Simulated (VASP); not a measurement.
# Cu (Fm-3m) in VASP: further runs

The runs below take Cu through single point, with PBEsol, PBEsol+D4.

All numbers are computed with VASP 6.6.1; they aren't measurements. Logs are shortened: lines on timing, memory, paths and dates and some standing lists are left out, and cuts for length are marked.

## Step 1: The cell of the first run

Symmetry: Fm-3m, No. 225, cubic system. The conventional cell has a = 3.577 Å, b = 3.577 Å, c = 3.577 Å, α = 90.00°, β = 90.00°, γ = 90.00°. Within 3.3 Å of Cu (site symmetry m-3m) lie 12 Cu at 2.53 Å.

## Step 2: Single point, PBEsol

The input, INCAR:

```
  PREC = Accurate
  ENCUT = 520
  EDIFF = 1E-6
  ISMEAR = 0
  SIGMA = 0.1
  LREAL = F
  LASPH = T
  NELM = 100
  ALGO = Fast
  ISIF = 2
  LWAVE = F
  LCHARG = F
  GGA = PS
  NBANDS = 12
```

The input, KPOINTS:

```
regular mesh
0
Gamma
  8 8 8
```

The input, POSCAR:

```
Cu
1.0
    0.0000000000      1.7887153400      1.7887153400
    1.7887153400      0.0000000000      1.7887153400
    1.7887153400      1.7887153400      0.0000000000
Cu
1
Direct
    0.0000000000      0.0000000000      0.0000000000
```

Potentials or basis: VASP PAW PBE potentials, release 64 (Cu).

Launch:

```bash
$ cat potpaw_PBE.64/Cu/POTCAR > POTCAR
$ mpirun -np 1 vasp_std > vasp.out
```

OUTCAR:

```text
PREC = Accurate
   ENCUT = 520
   EDIFF = 1E-6
   ISMEAR = 0
   LREAL = F
   LASPH = T
   NELM = 100
   ISIF = 2
   GGA = PS

 ion  position               nearest neighbor table
   1  0.000  0.000  0.000-

  LATTYP: Found a face centered cubic cell.
 ALAT       =     3.5774306800

  Lattice vectors:

 A1 = (   0.0000000000,   1.7887153400,   1.7887153400)
 A2 = (   1.7887153400,   0.0000000000,   1.7887153400)
 A3 = (   1.7887153400,   1.7887153400,   0.0000000000)

Analysis of symmetry for initial positions (statically):
=====================================================================
 Subroutine PRICEL returns:
 Original cell was already a primitive cell.

 Routine SETGRP: Setting up the symmetry group for a
 face centered cubic supercell.

 Subroutine GETGRP returns: Found 48 space group operations
 (whereof 48 operations were pure point group operations)
 out of a pool of 48 trial point group operations.

The static configuration has the point symmetry O_h .

Analysis of symmetry for dynamics (positions and initial velocities):
=====================================================================
 Subroutine PRICEL returns:
 Original cell was already a primitive cell.

 Routine SETGRP: Setting up the symmetry group for a
 face centered cubic supercell.

 Subroutine GETGRP returns: Found 48 space group operations
 (whereof 48 operations were pure point group operations)
 out of a pool of 48 trial point group operations.

The dynamic configuration has the point symmetry O_h .

 Subroutine INISYM returns: Found 48 space group operations
 (whereof 48 operations are pure point group operations),
 and found     1 'primitive' translations

----------------------------------------------------------------------------------------

                                     Primitive cell

  volume of cell :      11.4460

  direct lattice vectors                    reciprocal lattice vectors
     0.000000000  1.788715340  1.788715340    -0.279530224  0.279530224  0.279530224
     1.788715340  0.000000000  1.788715340     0.279530224 -0.279530224  0.279530224
     1.788715340  1.788715340  0.000000000     0.279530224  0.279530224 -0.279530224

  length of vectors
     2.529625493  2.529625493  2.529625493     0.484160551  0.484160551  0.484160551

  position of ions in fractional coordinates (direct lattice)
     0.000000000  0.000000000  0.000000000

  ion indices of the primitive-cell ions
   primitive index   ion index
                 1           1

----------------------------------------------------------------------------------------

 KPOINTS: regular mesh

Automatic generation of k-mesh.
 Grid dimensions read from file:
 generate k-points for:    8    8    8

 Generating k-lattice:

  Cartesian coordinates                     Fractional coordinates (reciprocal lattice)
    -0.034941278  0.034941278  0.034941278     0.125000000  0.000000000  0.000000000
     0.034941278 -0.034941278  0.034941278     0.000000000  0.125000000  0.000000000
     0.034941278  0.034941278 -0.034941278     0.000000000  0.000000000  0.125000000

  Length of vectors
     0.060520069  0.060520069  0.060520069

  Shift w.r.t. Gamma in fractional coordinates (k-lattice)
     0.000000000  0.000000000  0.000000000

 Subroutine IBZKPT returns following result:
 ===========================================

 Found     29 irreducible k-points:

 Following reciprocal coordinates:
            Coordinates               Weight
  0.000000  0.000000  0.000000      1.000000
  0.125000  0.000000  0.000000      8.000000
  0.250000  0.000000  0.000000      8.000000
  0.375000  0.000000  0.000000      8.000000
  0.500000  0.000000  0.000000      4.000000
  0.125000  0.125000  0.000000      6.000000
[... 16 lines left out ...]
  0.500000  0.250000  0.125000     48.000000
 -0.375000  0.250000  0.125000     24.000000
 [... further k-points ...]
   k-points           NKPTS =     29   k-points in BZ     NKDIM =     29   number of bands    NBANDS=     12
   number of dos      NEDOS =    301   number of ions     NIONS =      1
   total plane-waves  NPLWV =   8000
   dimension x,y,z NGX =    20 NGY =   20 NGZ =   20
   dimension x,y,z NGXF=    40 NGYF=   40 NGZF=   40
   ions per type =               1
   NGX,Y,Z   is equivalent  to a cutoff of  13.14, 13.14, 13.14 a.u.
   NGXF,Y,Z  is equivalent  to a cutoff of  26.29, 26.29, 26.29 a.u.
 SYSTEM =  unknown system
   PREC   = accura    normal or accurate (medium, high low for compatibility)
   ISTART =      0    job   : 0-new  1-cont  2-samecut
   ICHARG =      2    charge: 1-file 2-atom 10-const
   ISPIN  =      1    spin polarized calculation?
   LNONCOLLINEAR =      F non collinear calculations
   LSORBIT =      F    spin-orbit coupling
   LASPH  =      T    aspherical Exc in radial PAW
   ENCUT  =  520.0 eV  38.22 Ry    6.18 a.u.   4.70  4.70  4.70*2*pi/ulx,y,z
   NELM   =    100;   NELMIN=  2; NELMDL= -5     # of ELM steps
   EDIFF  = 0.1E-05   stopping-criterion for ELM
   LREAL  =      F    real-space projection
   EDIFFG = 0.1E-04   stopping-criterion for IOM
   NSW    =      0    number of steps for IOM
   IBRION =     -1    ionic relax: 0-MD 1-quasi-New 2-CG
   NFREE  =      0    steps in history (QN), initial steepest desc. (CG)
   ISIF   =      2    stress and relaxation
   ISYM   =      2    0-nonsym 1-usesym 2-fastsym
   POTIM  = 0.5000    time-step for ionic-motion
   TEBEG  =    0.0;   TEEND  =   0.0 temperature during run
   PSTRESS=    0.0 pullay stress
   NELECT =      11.0000    total number of electrons
   NUPDOWN=      -1.0000    fix difference up-down
   EMIN   =  10.00;   EMAX   =-10.00  energy-range for DOS
   EFERMI =   0.00;   METHOD = LEGACY
   ISMEAR =     0;   SIGMA  =   0.10  broadening in eV -4-tet -1-fermi 0-gaus
   EFERMI_NEDOS =   21; number of points for ismear=-14 and -15
   IALGO  =     68    algorithm
   IMIX   =      4    mixing-type and parameters
     AMIX     =   0.40;   BMIX     =  1.00
     AMIX_MAG =   1.60;   BMIX_MAG =  1.00
  volume/ion in A,a.u.               =      11.45        77.24
  Fermi-wavevector in a.u.,A,eV,Ry     =   1.615553  3.052952 35.511354  2.610011
  Thomas-Fermi vector in A             =   2.710282
   LORBIT       =      0    0 simple, 1 ext, 2 COOP (PROOUT), +10 PAW based schemes
   GGA     = PS    functional components
   LHFCALC =     F    Hartree Fock is set to
   AEXX    =    0.0000 exact exchange contribution
   IVDW    =     0    specifies the selected vdW correction
   LEPSILON=     F    determine dielectric tensor
   LRPA    =     F    only Hartree local field effects (RPA)
 non-spin polarized calculation
 RMM-DIIS sequential band-by-band and
 Gauss-broadening in eV      SIGMA  =   0.10
  energy-cutoff  :      520.00
  volume of cell :       11.45
 maximum number of plane-waves:       331
   NGX =  9   NGY =  9   NGZ =  9

 number of electron      11.0000012 magnetization

 Free energy of the ion-electron system (eV)
  ---------------------------------------------------
  ext. energy  EPLUGINS =         0.00000000
  ---------------------------------------------------
  free energy    TOTEN  =        -4.27584249 eV

  energy without entropy =       -4.27254971  energy(sigma->0) =       -4.27419610

 E-fermi :   7.7312     XC(G=0): -13.0907

 val. band max:        7.6581235989   @ k =   0.5000   0.2500   0.1250
 cond. band min:       7.8947872389   @ k =   0.5000   0.1250   0.0000
 fundamental gap:      0.2366636400
 Fermi energy:         7.7311571257

 k-point     1 :       0.0000    0.0000    0.0000
  band No.  band energies     occupation
      1      -1.8364      2.00000
      2       4.6810      2.00000
      3       4.6810      2.00000
      4       4.6810      2.00000
      5       5.5552      2.00000
      6       5.5552      2.00000
      7      30.6270      0.00000
      8      33.4870      0.00000
      9      33.4870      0.00000
     10      33.4870      0.00000
     11      35.9948      0.00000
     12      35.9948      0.00000

 k-point     2 :       0.1250    0.0000    0.0000
  band No.  band energies     occupation
      1      -1.2605      2.00000
      2       4.5640      2.00000
      3       4.7794      2.00000
      4       4.7794      2.00000
      5       5.5240      2.00000
      6       5.5240      2.00000
      7      26.9155      0.00000
      8      31.3226      0.00000
      9      32.2730      0.00000
     10      32.2730      0.00000
     11      37.8643      0.00000
     12      37.8933      0.00000

 k-point     3 :       0.2500    0.0000    0.0000
  band No.  band energies     occupation
      1       0.3307      2.00000
      2       4.4075      2.00000
      3       4.8464      2.00000
      4       4.8464      2.00000
      5       5.6397      2.00000
      6       5.6397      2.00000
      7      20.4758      0.00000
      8      30.5411      0.00000
      9      31.0500      0.00000
     10      31.0500      0.00000
     11      36.7643      0.00000
     12      36.7644      0.00000

 k-point     4 :       0.3750    0.0000    0.0000
  band No.  band energies     occupation
      1       2.0718      2.00000
      2       4.7209      2.00000
      3       4.7209      2.00000
      4       5.0735      2.00000
      5       5.9795      2.00000
      6       5.9795      2.00000
      7      14.8466      0.00000
      8      29.5392      0.00000
      9      30.4418      0.00000
     10      30.4418      0.00000
     11      34.2467      0.00000
     12      34.2467      0.00000

 k-point     5 :       0.5000    0.0000    0.0000
  band No.  band energies     occupation
      1       2.5294      2.00000
      2       4.6482      2.00000
      3       4.6482      2.00000
      4       6.1511      2.00000
      5       6.1511      2.00000
      6       6.6622      2.00000
      7      11.6981      0.00000
      8      29.1048      0.00000
      9      30.3011      0.00000
     10      30.3011      0.00000
     11      33.2828      0.00000
     12      33.2828      0.00000

 k-point     6 :       0.1250    0.1250    0.0000
  band No.  band energies     occupation
      1      -1.0706      2.00000
      2       4.4540      2.00000
      3       4.8672      2.00000
      4       4.8672      2.00000
      5       5.3550      2.00000
      6       5.6383      2.00000
      7      28.9260      0.00000
      8      29.4592      0.00000
      9      29.4592      0.00000
     10      31.1428      0.00000
     11      36.5371      0.00000
     12      39.3404      0.00000

 k-point     7 :       0.2500    0.1250    0.0000
  band No.  band energies     occupation
      1       0.1837      2.00000
      2       4.2280      2.00000
      3       4.9030      2.00000
      4       5.0211      2.00000
      5       5.4244      2.00000
      6       5.7648      2.00000
      7      22.9552      0.00000
      8      27.6341      0.00000
      9      28.8046      0.00000
     10      31.4356      0.00000
     11      34.6557      0.00000
     12      38.9607      0.00000

 k-point     8 :       0.3750    0.1250    0.0000
  band No.  band energies     occupation
      1       1.9846      2.00000
      2       4.2602      2.00000
      3       4.6540      2.00000
      4       4.9605      2.00000
      5       6.0415      2.00000
      6       6.1941      2.00000
      7      16.9619      0.00000
      8      26.9034      0.00000
      9      27.4374      0.00000
     10      29.3194      0.00000
     11      37.7406      0.00000
     12      38.7772      0.00000
[... 166 lines left out ...]
 k-point    20 :      -0.3750    0.3750    0.0000
  band No.  band energies     occupation
      1       3.3359      2.00000
      2       3.5789      2.00000
      3       4.9427      2.00000
      4       5.6934      2.00000
      5       6.0923      2.00000
      6      12.1732      0.00000
      7      13.6201      0.00000
      8      15.8460      0.00000
      9      23.2102      0.00000
     10      27.4366      0.00000
     11      37.2744      0.00000
     12      44.6274      0.00000

 k-point    21 :       0.5000    0.5000    0.0000
  band No.  band energies     occupation
      1       2.7285      2.00000
      2       3.2101      2.00000
      3       6.1355      2.00000
      4       6.2995      2.00000
      5       6.2995      2.00000
      6       9.2269      0.00000
      7      15.1162      0.00000
      8      21.0712      0.00000
      9      21.0712      0.00000
     10      25.6732      0.00000
     11      28.5587      0.00000
     12      50.4739      0.00000

 k-point    22 :       0.3750    0.2500    0.1250
  band No.  band energies     occupation
      1       1.5861      2.00000
      2       4.0053      2.00000
      3       4.6728      2.00000
      4       5.3858      2.00000
      5       5.4318      2.00000
      6       6.2713      2.00000
      7      21.3422      0.00000
      8      22.0465      0.00000
      9      27.3932      0.00000
     10      31.9544      0.00000
     11      34.0855      0.00000
     12      38.6695      0.00000

 k-point    23 :       0.5000    0.2500    0.1250
  band No.  band energies     occupation
      1       2.9999      2.00000
      2       4.0563      2.00000
      3       4.3905      2.00000
      4       5.2592      2.00000
      5       5.9052      2.00000
      6       7.6581      1.69833
      7      15.9557      0.00000
      8      21.5003      0.00000
      9      24.4749      0.00000
     10      32.0787      0.00000
     11      35.6735      0.00000
     12      39.5873      0.00000

 k-point    24 :      -0.3750    0.2500    0.1250
  band No.  band energies     occupation
      1       3.3243      2.00000
      2       4.0498      2.00000
      3       4.5980      2.00000
      4       5.1526      2.00000
      5       6.0914      2.00000
      6       9.9092      0.00000
      7      12.1843      0.00000
      8      22.1971      0.00000
      9      22.6794      0.00000
     10      31.7690      0.00000
     11      35.5618      0.00000
     12      43.0870      0.00000

 [... further k-points ...]
[... 5 lines left out ...]
  --------------------------------------------------------------------------------------
  -------------------------------------------------------------------------------------
  Total        0.0024188      0.0024188      0.0024188     -0.0000000      0.0000000      0.0000000
  in kB        0.3385779      0.3385779      0.3385779     -0.0000000      0.0000000      0.0000000
  external PRESSURE =       0.3385779 kB  Pullay stress =       0.0000000 kB

 VOLUME and BASIS-vectors are now :
 -----------------------------------------------------------------------------
  energy-cutoff  :      520.00
  volume of cell :       11.45
      direct lattice vectors                 reciprocal lattice vectors
     0.000000000  1.788715340  1.788715340    -0.279530224  0.279530224  0.279530224
     1.788715340  0.000000000  1.788715340     0.279530224 -0.279530224  0.279530224
     1.788715340  1.788715340  0.000000000     0.279530224  0.279530224 -0.279530224

 POSITION                                       TOTAL-FORCE (eV/Angst)
 -----------------------------------------------------------------------------------
      0.00000      0.00000      0.00000         0.000000     -0.000000     -0.000000
 -----------------------------------------------------------------------------------
    total drift:                                0.000000      0.000000      0.000000

  FREE ENERGIE OF THE ION-ELECTRON SYSTEM (eV)
  ---------------------------------------------------
  free  energy   TOTEN  =        -4.2758424864 eV

  energy  without entropy=       -4.2725497113  energy(sigma->0) =       -4.27419610
```

Wall time 9.9 s (1 thread of Intel Xeon Platinum 8259CL at 2.50GHz (Skylake/Cascade Lake), shared host); peak memory 0.12 GiB.

Results:

```yaml
Free_energy: -4.2758 eV
Pressure: 0.0 GPa
Band_gap_on_the_k_mesh: zero (an odd number of electrons rules out a gap without spin polarisation)
```

Levels at points of the mesh, in eV from the Fermi level:
```
           k point  band 4  band 5  band 6  band 7  band 8  band 9
(0.00, 0.00, 0.00)   -3.05   -2.18   -2.18   22.90   25.76   25.76
(0.50, 0.00, 0.00)   -1.58   -1.58   -1.07    3.97   21.37   22.57
(0.50, 0.50, 0.00)   -1.43   -1.43    1.50    7.39   13.34   13.34
```

Caveat: the k points lie up to 0.38 Å⁻¹ apart, too coarse for converged energies and pressures of a metal; the PAW data sets were made with another functional, which shifts forces and pressure a little.

(Continued in part 2 of 2.)

The gap in the log of VASP goes by the Fermi energy; the results here count the filled bands.